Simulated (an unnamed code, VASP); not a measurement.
## One calculation of ZnS, two programs

```
CELL_PARAMETERS angstrom
-3.80874 0.00000 0.00000
-1.90437 -3.29846 0.00000
-3.80893 -2.19909 12.46647
ATOMIC_POSITIONS crystal
Zn 0.56247 0.56247 0.65626
Zn 0.89582 0.89582 0.15626
Zn 0.72916 0.72916 0.90622
Zn 0.39584 0.39584 0.40622
S 0.43771 0.43771 0.84339
S 0.77106 0.77106 0.34339
S 0.27084 0.27084 0.09373
S 0.27083 0.27083 0.59373
```

Alike in both runs: task single point; functional r2SCAN; k mesh 7 × 7 × 2; occupations gaussian, width 0.05 eV; no spin polarisation.

|  | VASP | unnamed code |
| --- | --- | --- |
| version | VASP 6.6.1 | unnamed code |
| potentials or method | VASP PAW PBE potentials, release 64 (Zn, S) | scalar-relativistic, plane waves, PAW |
| plane-wave cutoff (eV) | 520 | 500 |
| valence electrons in the cell | 72 | 72 |

```tsv
	VASP	unnamed code	unnamed code less VASP
gap on the k mesh at the Fermi level (eV)	1.65	1.64	-0.004
least direct gap on the mesh (eV)	1.65	1.64	-0.004
pressure (GPa)	-0.1	-0.2	-0.01
traceless stress, the component that is largest in VASP (GPa)	2.90	2.91	+0.007
rms of the force components (eV/Å)	0.126	0.124	-0.0021
```

VASP's potentials were made for PBE, not for r2SCAN. Atom by atom the forces differ by 0.007 eV/Å (rms over components).

Time and hardware:

- unnamed code: 24 s of wall time on 2 threads of an Arm Neoverse V2, started by `dft run input.yaml --threads 2 --pin off --max-ram 5120MiB --backend cpu --events-out ev --progress --plain --runs-dir out`.

Each time is that of a single run on a host shared with other jobs, which can slow it. A time includes anything else that the run computed. The unnamed code was a development build.
